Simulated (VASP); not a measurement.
# Ca (Im-3m) in VASP: notebook

The runs below take Ca through electric field gradients, with PBE.

All numbers are computed with VASP 6.6.1; they aren't measurements. Logs are shortened: lines on timing, memory, paths and dates and some standing lists are left out, and cuts for length are marked.

## Step 1: The cell of the first run

The structure is cubic, space group Im-3m (No. 229). Conventional cell: a = 4.381 Å, b = 4.381 Å, c = 4.381 Å, α = 90.00°, β = 90.00°, γ = 90.00°. Within 5.0 Å of Ca (site symmetry m-3m) lie 14 Ca at 3.79 to 4.38 Å.

This isn't the form of Ca at room conditions, which is fcc.

## Step 2: Electric field gradients, PBE

INCAR

```
ALGO = Normal
EDIFF = 1E-8
ENCUT = 520
GGA = PE
ISIF = 2
ISMEAR = -1
LASPH = True
LCHARG = False
LEFG = True
LREAL = False
LWAVE = False
NBANDS = 11
NELM = 60
PREC = Accurate
SIGMA = 0.08
```

KPOINTS

```
k-points
0
Gamma
  13 13 13
```

POSCAR

```
Ca
1.0
   -2.1904079708      2.1904079708      2.1904079708
    2.1904079708     -2.1904079708      2.1904079708
    2.1904079708      2.1904079708     -2.1904079708
Ca
1
Direct
    0.0000000000      0.0000000000      0.0000000000
```

Potentials or basis: VASP PAW PBE potentials, release 64 (Ca_sv).

Started as:

```
$ cat potpaw_PBE.64/Ca_sv/POTCAR > POTCAR
$ mpirun -np 1 vasp_std > vasp.out
```

OUTCAR:

```text
EDIFF = 1E-8
   ENCUT = 520
   GGA = PE
   ISIF = 2
   ISMEAR = -1
   LASPH = True
   LREAL = False
   NELM = 60
   PREC = Accurate

 ion  position               nearest neighbor table
   1  0.000  0.000  0.000-

  LATTYP: Found a body centered cubic cell.
 ALAT       =     4.3808159416

  Lattice vectors:

 A1 = (  -2.1904079708,   2.1904079708,   2.1904079708)
 A2 = (   2.1904079708,  -2.1904079708,   2.1904079708)
 A3 = (   2.1904079708,   2.1904079708,  -2.1904079708)

Analysis of symmetry for initial positions (statically):
=====================================================================
 Subroutine PRICEL returns:
 Original cell was already a primitive cell.

 Routine SETGRP: Setting up the symmetry group for a
 body centered cubic supercell.

 Subroutine GETGRP returns: Found 48 space group operations
 (whereof 48 operations were pure point group operations)
 out of a pool of 48 trial point group operations.

The static configuration has the point symmetry O_h .

Analysis of symmetry for dynamics (positions and initial velocities):
=====================================================================
 Subroutine PRICEL returns:
 Original cell was already a primitive cell.

 Routine SETGRP: Setting up the symmetry group for a
 body centered cubic supercell.

 Subroutine GETGRP returns: Found 48 space group operations
 (whereof 48 operations were pure point group operations)
 out of a pool of 48 trial point group operations.

The dynamic configuration has the point symmetry O_h .

 Subroutine INISYM returns: Found 48 space group operations
 (whereof 48 operations are pure point group operations),
 and found     1 'primitive' translations

----------------------------------------------------------------------------------------

                                     Primitive cell

  volume of cell :      42.0373

  direct lattice vectors                    reciprocal lattice vectors
    -2.190407971  2.190407971  2.190407971     0.000000000  0.228267979  0.228267979
     2.190407971 -2.190407971  2.190407971     0.228267979  0.000000000  0.228267979
     2.190407971  2.190407971 -2.190407971     0.228267979  0.228267979  0.000000000

  length of vectors
     3.793897895  3.793897895  3.793897895     0.322819671  0.322819671  0.322819671

  position of ions in fractional coordinates (direct lattice)
     0.000000000  0.000000000  0.000000000

  ion indices of the primitive-cell ions
   primitive index   ion index
                 1           1

----------------------------------------------------------------------------------------

 KPOINTS: k-points

Automatic generation of k-mesh.
 Grid dimensions read from file:
 generate k-points for:   13   13   13

 Generating k-lattice:

  Cartesian coordinates                     Fractional coordinates (reciprocal lattice)
     0.000000000  0.017559075  0.017559075     0.076923077  0.000000000  0.000000000
     0.017559075  0.000000000  0.017559075     0.000000000  0.076923077  0.000000000
     0.017559075  0.017559075  0.000000000     0.000000000  0.000000000  0.076923077

  Length of vectors
     0.024832282  0.024832282  0.024832282

  Shift w.r.t. Gamma in fractional coordinates (k-lattice)
     0.000000000  0.000000000  0.000000000

 Subroutine IBZKPT returns following result:
 ===========================================

 Found     84 irreducible k-points:

 Following reciprocal coordinates:
            Coordinates               Weight
  0.000000  0.000000  0.000000      1.000000
  0.076923  0.000000  0.000000     12.000000
  0.153846  0.000000  0.000000     12.000000
  0.230769  0.000000  0.000000     12.000000
  0.307692  0.000000  0.000000     12.000000
  0.384615  0.000000  0.000000     12.000000
[... 16 lines left out ...]
  0.153846  0.076923  0.076923     24.000000
  0.230769  0.076923  0.076923     24.000000
 [... further k-points ...]
   k-points           NKPTS =     84   k-points in BZ     NKDIM =     84   number of bands    NBANDS=     11
   number of dos      NEDOS =    301   number of ions     NIONS =      1
   total plane-waves  NPLWV =  21952
   dimension x,y,z NGX =    28 NGY =   28 NGZ =   28
   dimension x,y,z NGXF=    56 NGYF=   56 NGZF=   56
   ions per type =               1
   NGX,Y,Z   is equivalent  to a cutoff of  12.27, 12.27, 12.27 a.u.
   NGXF,Y,Z  is equivalent  to a cutoff of  24.54, 24.54, 24.54 a.u.
 SYSTEM =  unknown system
   PREC   = accura    normal or accurate (medium, high low for compatibility)
   ISTART =      0    job   : 0-new  1-cont  2-samecut
   ICHARG =      2    charge: 1-file 2-atom 10-const
   ISPIN  =      1    spin polarized calculation?
   LNONCOLLINEAR =      F non collinear calculations
   LSORBIT =      F    spin-orbit coupling
   LASPH  =      T    aspherical Exc in radial PAW
   ENCUT  =  520.0 eV  38.22 Ry    6.18 a.u.   7.05  7.05  7.05*2*pi/ulx,y,z
   NELM   =     60;   NELMIN=  2; NELMDL= -5     # of ELM steps
   EDIFF  = 0.1E-07   stopping-criterion for ELM
   LREAL  =      F    real-space projection
   EDIFFG = 0.1E-06   stopping-criterion for IOM
   NSW    =      0    number of steps for IOM
   IBRION =     -1    ionic relax: 0-MD 1-quasi-New 2-CG
   NFREE  =      0    steps in history (QN), initial steepest desc. (CG)
   ISIF   =      2    stress and relaxation
   ISYM   =      2    0-nonsym 1-usesym 2-fastsym
   POTIM  = 0.5000    time-step for ionic-motion
   TEBEG  =    0.0;   TEEND  =   0.0 temperature during run
   PSTRESS=    0.0 pullay stress
   NELECT =      10.0000    total number of electrons
   NUPDOWN=      -1.0000    fix difference up-down
   EMIN   =  10.00;   EMAX   =-10.00  energy-range for DOS
   EFERMI =   0.00;   METHOD = LEGACY
   ISMEAR =    -1;   SIGMA  =   0.08  broadening in eV -4-tet -1-fermi 0-gaus
   EFERMI_NEDOS =   21; number of points for ismear=-14 and -15
   IALGO  =     38    algorithm
   IMIX   =      4    mixing-type and parameters
     AMIX     =   0.40;   BMIX     =  1.00
     AMIX_MAG =   1.60;   BMIX_MAG =  1.00
  volume/ion in A,a.u.               =      42.04       283.68
  Fermi-wavevector in a.u.,A,eV,Ry     =   1.014370  1.916882 13.999673  1.028947
  Thomas-Fermi vector in A             =   2.147594
   LORBIT       =      0    0 simple, 1 ext, 2 COOP (PROOUT), +10 PAW based schemes
   GGA     = PE    functional components
   LHFCALC =     F    Hartree Fock is set to
   AEXX    =    0.0000 exact exchange contribution
   IVDW    =     0    specifies the selected vdW correction
   LEPSILON=     F    determine dielectric tensor
   LRPA    =     F    only Hartree local field effects (RPA)
 non-spin polarized calculation
  energy-cutoff  :      520.00
  volume of cell :       42.04
 maximum number of plane-waves:      1157
   NGX = 15   NGY = 15   NGZ = 15

 number of electron      10.0000003 magnetization

 Free energy of the ion-electron system (eV)
  ---------------------------------------------------
  ext. energy  EPLUGINS =         0.00000000
  ---------------------------------------------------
  free energy    TOTEN  =        -1.93001185 eV

  energy without entropy =       -1.89840029  energy(sigma->0) =       -1.91420607

 E-fermi :   2.0211     XC(G=0):  -7.7463

 val. band max:        2.0076029285   @ k =  -0.4615  -0.4615   0.1538
 cond. band min:       2.0261180898   @ k =  -0.4615  -0.4615   0.2308
 fundamental gap:      0.0185151612
 Fermi energy:         2.0211170612

 k-point     1 :       0.0000    0.0000    0.0000
  band No.  band energies     occupation
      1     -40.0231      2.00000
      2     -20.9384      2.00000
      3     -20.9384      2.00000
      4     -20.9384      2.00000
      5      -2.0521      2.00000
      6       4.3271      0.00000
      7       4.3271      0.00000
      8       4.3271      0.00000
      9       5.3852      0.00000
     10       5.3852      0.00000
     11      12.2440      0.00000

 k-point     2 :       0.0769    0.0000    0.0000
  band No.  band energies     occupation
      1     -40.0223      2.00000
      2     -20.9467      2.00000
      3     -20.9412      2.00000
      4     -20.9384      2.00000
      5      -1.9445      2.00000
      6       4.2598      0.00000
      7       4.2855      0.00000
      8       4.4083      0.00000
      9       5.3053      0.00000
     10       5.3870      0.00000
     11      12.1174      0.00000
[... 295 lines left out ...]
 k-point    24 :       0.2308    0.0769    0.0769
  band No.  band energies     occupation
      1     -40.0122      2.00000
      2     -21.0392      2.00000
      3     -20.9696      2.00000
      4     -20.9454      2.00000
      5      -0.2770      2.00000
      6       3.1414      0.00000
      7       3.4487      0.00000
      8       5.3302      0.00000
      9       5.5258      0.00000
     10       5.7155      0.00000
     11       8.8785      0.00000

 [... further k-points ...]

------------------------ aborting loop because EDIFF is reached ----------------------------------------

  FORCE on cell =-STRESS in cart. coord.  units (eV):
  Direction    XX          YY          ZZ          XY          YZ          ZX
  --------------------------------------------------------------------------------------
  -------------------------------------------------------------------------------------
  Total        0.0151067      0.0151067      0.0151067     -0.0000000     -0.0000000      0.0000000
  in kB        0.5757641      0.5757641      0.5757641     -0.0000000     -0.0000000      0.0000000
  external PRESSURE =       0.5757641 kB  Pullay stress =       0.0000000 kB

 VOLUME and BASIS-vectors are now :
 -----------------------------------------------------------------------------
  energy-cutoff  :      520.00
  volume of cell :       42.04
      direct lattice vectors                 reciprocal lattice vectors
    -2.190407971  2.190407971  2.190407971     0.000000000  0.228267979  0.228267979
     2.190407971 -2.190407971  2.190407971     0.228267979  0.000000000  0.228267979
     2.190407971  2.190407971 -2.190407971     0.228267979  0.228267979  0.000000000

 POSITION                                       TOTAL-FORCE (eV/Angst)
 -----------------------------------------------------------------------------------
      0.00000      0.00000      0.00000         0.000000      0.000000      0.000000
 -----------------------------------------------------------------------------------
    total drift:                               -0.000000     -0.000000     -0.000000

  FREE ENERGIE OF THE ION-ELECTRON SYSTEM (eV)
  ---------------------------------------------------
  free  energy   TOTEN  =        -1.9300118530 eV

  energy  without entropy=       -1.8984002850  energy(sigma->0) =       -1.91420607

 Electric field gradients (V/A^2)
---------------------------------------------------------------------
 ion       V_xx      V_yy      V_zz      V_xy      V_xz      V_yz
---------------------------------------------------------------------
   1       0.000     0.000     0.000    -0.001    -0.001    -0.001
---------------------------------------------------------------------

 Electric field gradients after diagonalization (V/A^2)
 (convention: |V_zz| > |V_xx| > |V_yy|)
----------------------------------------------------------------------
 ion       V_xx      V_yy      V_zz     asymmetry (V_yy - V_xx)/ V_zz
----------------------------------------------------------------------
   1       0.001     0.001    -0.001       0.000
----------------------------------------------------------------------

           NMR quadrupolar parameters

 Cq : quadrupolar parameter    Cq=e*Q*V_zz/h
 eta: asymmetry parameters     (V_yy - V_xx)/ V_zz
 Q  : nuclear electric quadrupole moment in mb (millibarn)
----------------------------------------------------------------------
 ion       Cq(MHz)       eta       Q (mb)
----------------------------------------------------------------------
   1      -0.000       0.000       1.000
----------------------------------------------------------------------
```

It took 55 s on 1 thread of Intel Xeon 8259CL, shared host; peak memory 0.18 GiB.

What came out:

```yaml
Free_energy: -1.9300 eV
Pressure: 0.1 GPa
Band_gap_on_the_k_mesh: zero (bands 5 and 6 overlap by 0.22 eV)
Largest_electric_field_gradient_by_atom: under 0.05 V/Å² on every atom
```

## Step 3: Electric field gradients, PBE (43.30 Å³/atom)

This run uses another cell than the first one, of 43.30 Å³/atom.

INCAR

```
  ALGO = Normal
  EDIFF = 1E-8
  ENCUT = 520
  GGA = PE
  ISIF = 2
  ISMEAR = -1
  LASPH = True
  LCHARG = False
  LEFG = True
  LREAL = False
  LWAVE = False
  NBANDS = 11
  NELM = 60
  PREC = Accurate
  SIGMA = 0.08
```

KPOINTS is that of step 2.

POSCAR

```
Ca
1.0
   -2.2120965889      2.2120965889      2.2120965889
    2.2120965889     -2.2120965889      2.2120965889
    2.2120965889      2.2120965889     -2.2120965889
Ca
1
Direct
    0.0000000000      0.0000000000      0.0000000000
```

Potentials or basis: VASP PAW PBE potentials, release 64 (Ca_sv).

Started as:

```
$ cat potpaw_PBE.64/Ca_sv/POTCAR > POTCAR
$ mpirun -np 1 vasp_std > vasp.out
```

OUTCAR:

```text
EDIFF = 1E-8
   ENCUT = 520
   GGA = PE
   ISIF = 2
   ISMEAR = -1
   LASPH = True
   LREAL = False
   NELM = 60
   PREC = Accurate

 ion  position               nearest neighbor table
   1  0.000  0.000  0.000-

  LATTYP: Found a body centered cubic cell.
 ALAT       =     4.4241931778

  Lattice vectors:

 A1 = (  -2.2120965889,   2.2120965889,   2.2120965889)
 A2 = (   2.2120965889,  -2.2120965889,   2.2120965889)
 A3 = (   2.2120965889,   2.2120965889,  -2.2120965889)

Analysis of symmetry for initial positions (statically):
=====================================================================
 Subroutine PRICEL returns:
 Original cell was already a primitive cell.

 Routine SETGRP: Setting up the symmetry group for a
 body centered cubic supercell.

 Subroutine GETGRP returns: Found 48 space group operations
 (whereof 48 operations were pure point group operations)
 out of a pool of 48 trial point group operations.

The static configuration has the point symmetry O_h .

Analysis of symmetry for dynamics (positions and initial velocities):
=====================================================================
 Subroutine PRICEL returns:
 Original cell was already a primitive cell.

 Routine SETGRP: Setting up the symmetry group for a
 body centered cubic supercell.

 Subroutine GETGRP returns: Found 48 space group operations
 (whereof 48 operations were pure point group operations)
 out of a pool of 48 trial point group operations.

The dynamic configuration has the point symmetry O_h .
[... 159 lines left out ...]
      5      -2.1153      2.00000
      6       4.1666      0.00000
      7       4.1666      0.00000
      8       4.1666      0.00000
      9       5.1933      0.00000
     10       5.1933      0.00000
     11      11.9791      0.00000
[... 309 lines left out ...]
 k-point    24 :       0.2308    0.0769    0.0769
  band No.  band energies     occupation
      1     -40.2024      2.00000
      2     -21.2209      2.00000
      3     -21.1587      2.00000
      4     -21.1367      2.00000
      5      -0.3773      2.00000
      6       3.0133      0.00000
      7       3.3168      0.00000
      8       5.1378      0.00000
      9       5.3274      0.00000
     10       5.5051      0.00000
     11       8.5516      0.00000

 [... further k-points ...]

------------------------ aborting loop because EDIFF is reached ----------------------------------------

  FORCE on cell =-STRESS in cart. coord.  units (eV):
  Direction    XX          YY          ZZ          XY          YZ          ZX
  --------------------------------------------------------------------------------------
  -------------------------------------------------------------------------------------
  Total       -0.1144752     -0.1144752     -0.1144752      0.0000000      0.0000000      0.0000000
  in kB       -4.2359384     -4.2359384     -4.2359384      0.0000000      0.0000000      0.0000000
  external PRESSURE =      -4.2359384 kB  Pullay stress =       0.0000000 kB

 VOLUME and BASIS-vectors are now :
 -----------------------------------------------------------------------------
  energy-cutoff  :      520.00
  volume of cell :       43.30
      direct lattice vectors                 reciprocal lattice vectors
    -2.212096589  2.212096589  2.212096589     0.000000000  0.226029913  0.226029913
     2.212096589 -2.212096589  2.212096589     0.226029913  0.000000000  0.226029913
     2.212096589  2.212096589 -2.212096589     0.226029913  0.226029913  0.000000000

 POSITION                                       TOTAL-FORCE (eV/Angst)
 -----------------------------------------------------------------------------------
      0.00000      0.00000      0.00000        -0.000000      0.000000      0.000000
 -----------------------------------------------------------------------------------
    total drift:                               -0.000000     -0.000000     -0.000000

  FREE ENERGIE OF THE ION-ELECTRON SYSTEM (eV)
  ---------------------------------------------------
  free  energy   TOTEN  =        -1.9287343218 eV

  energy  without entropy=       -1.8970256901  energy(sigma->0) =       -1.91288001

 Electric field gradients (V/A^2)
---------------------------------------------------------------------
 ion       V_xx      V_yy      V_zz      V_xy      V_xz      V_yz
---------------------------------------------------------------------
   1      -0.000    -0.000    -0.000    -0.001    -0.001    -0.001
---------------------------------------------------------------------

 Electric field gradients after diagonalization (V/A^2)
 (convention: |V_zz| > |V_xx| > |V_yy|)
----------------------------------------------------------------------
 ion       V_xx      V_yy      V_zz     asymmetry (V_yy - V_xx)/ V_zz
----------------------------------------------------------------------
   1       0.001     0.001    -0.002       0.000
----------------------------------------------------------------------

           NMR quadrupolar parameters

 Cq : quadrupolar parameter    Cq=e*Q*V_zz/h
 eta: asymmetry parameters     (V_yy - V_xx)/ V_zz
 Q  : nuclear electric quadrupole moment in mb (millibarn)
----------------------------------------------------------------------
 ion       Cq(MHz)       eta       Q (mb)
----------------------------------------------------------------------
   1      -0.000       0.000       1.000
----------------------------------------------------------------------
```

Run time: 50 s. Hardware: 1 thread of Intel Xeon 8259CL, shared host; peak memory 0.18 GiB.

What came out:

```
Free energy                             : -1.9287 eV
Pressure                                : -0.4 GPa
Band gap on the k mesh                  : zero (bands 5 and 6 overlap by 0.24 eV)
Largest electric field gradient by atom : under 0.05 V/Å² on every atom
```

Levels at points of the mesh, in eV from the Fermi level:
| k point | band 3 | band 4 | band 5 | band 6 | band 7 | band 8 |
| --- | --- | --- | --- | --- | --- | --- |
| (0.00, 0.00, 0.00) | -23.03 | -23.03 | -4.02 | 2.26 | 2.26 | 2.26 |

(Part 1 of 2 ends here.)

The gap in the log of VASP goes by the Fermi energy; the results here count the filled bands.